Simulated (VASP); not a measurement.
Input of a VASP 6.6.1 run:

File POSCAR:

```
Ba
1.0
    0.0000000000      3.2377742875      3.2377742875
    3.2377742875      0.0000000000      3.2377742875
    3.2377742875      3.2377742875      0.0000000000
Ba
1
Direct
    0.0000000000      0.0000000000      0.0000000000
```

INCAR.step1

```
PREC     = Accurate       # precision mode
ENCUT    = 520            # plane-wave cutoff, eV
EDIFF    = 1E-5           # SCF threshold, eV
ISMEAR   = 0              # smearing method
SIGMA    = 0.05           # smearing width, eV
LREAL    = F              # projectors in reciprocal space
LASPH    = T              # aspherical terms in the spheres
NELM     = 60             # most SCF steps
ALGO     = Normal         # electronic algorithm
ISIF     = 2              # what is computed and relaxed
LWAVE    = T              # write WAVECAR
GGA      = PE             # functional
NBANDS   = 11             # bands
```

File INCAR.step2:

```
PREC     = Accurate       # precision mode
ENCUT    = 520            # plane-wave cutoff, eV
EDIFF    = 1E-7           # SCF threshold, eV
ISMEAR   = 0              # smearing method
SIGMA    = 0.05           # smearing width, eV
LREAL    = F              # projectors in reciprocal space
LASPH    = T              # aspherical terms in the spheres
NELM     = 60             # most SCF steps
ALGO     = Normal         # electronic algorithm
ISIF     = 2              # what is computed and relaxed
LWAVE    = F              # write WAVECAR
LCHARG   = T              # write CHGCAR
GGA      = PE             # functional
LHFCALC  = T              # exact exchange
HFSCREEN = 0.2079         # screening, 1/A
PRECFOCK = Normal       
LELF     = T              # ELF
LVHAR    = T            
ISTART   = 1            
NBANDS   = 11             # bands
```

The input KPOINTS:

```
Automatic mesh
0
Gamma
  6 6 6
```

Potentials or basis: VASP PAW PBE potentials, release 64 (Ba_sv).

The run is started by

```sh
$ cat potpaw_PBE.64/Ba_sv/POTCAR > POTCAR
$ cp INCAR.step1 INCAR
$ mpirun -np 1 vasp_std > vasp.out
$ cp INCAR.step2 INCAR
$ mpirun -np 1 vasp_std > vasp.out
```

**Question.** What does it give for the pressure?

**Answer.** 0.0 GPa.

Caveat: the PAW data sets were made with another functional, which shifts forces and pressure a little.

The HSE06 single point behind this took 43 min on one MPI rank of Intel Xeon Platinum 8259CL (Skylake/Cascade Lake). The host was shared with other jobs, which can slow a run.
